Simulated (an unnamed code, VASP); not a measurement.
## Ti5WC6: VASP beside the unnamed code

```
Ti W C
1.0
     3.06342    0.00000    0.00000
    -1.53171    2.65300    0.00000
     0.00000    0.00000   15.07209
Ti W C
5 1 6
Cartesian
  1.5317 0.8843 10.0781
  0.0000 1.7687 4.9940
  1.5317 0.8843 2.4906
  0.0000 0.0000 0.0000
  0.0000 1.7687 12.5815
  0.0000 0.0000 7.5360
  0.0000 1.7687 8.7977
  1.5317 0.8843 6.2744
  0.0000 0.0000 3.7670
  0.0000 1.7687 1.2555
  1.5317 0.8843 13.8166
  0.0000 0.0000 11.3051
```

Alike in both runs: task single point; functional PBE; k mesh 12 × 12 × 4; occupations gaussian, width 0.1 eV; no spin polarisation.

```csv
,VASP,unnamed code
version,VASP 6.6.1,unnamed code
potentials or method,"VASP PAW PBE potentials, release 64 (Ti_sv, W_sv, C)","scalar-relativistic, plane waves, PAW"
plane-wave cutoff (eV),520,420
valence electrons in the cell,98,98
```

|  | VASP | unnamed code | unnamed code less VASP |
| --- | --- | --- | --- |
| gap on the k mesh at the Fermi level (eV) | none | none | - |
| pressure (GPa) | 0.4 | 0.0 | -0.34 |
| rms of the force components (eV/Å) | 0.005 | 0.002 | -0.0039 |

Atom by atom the forces differ by 0.005 eV/Å (rms over components). A gap of «none» marks a metal or a gap that the smearing closes. The functional is the same, so the differences come from potentials, cutoffs and numerics.

Spin-orbit coupling is off throughout.

Run times:

- unnamed code: 210 s of wall time on 1 thread of an Intel Xeon at 2.5 GHz (Skylake/Cascade Lake), started by `dft run input.yaml --threads 1 --pin off --max-ram 2560MiB --backend cpu --events-out ev --progress --plain --runs-dir out`.

Each run was timed once on a shared host, so it is rough. A time includes anything else that the run computed. The unnamed code was a development build.
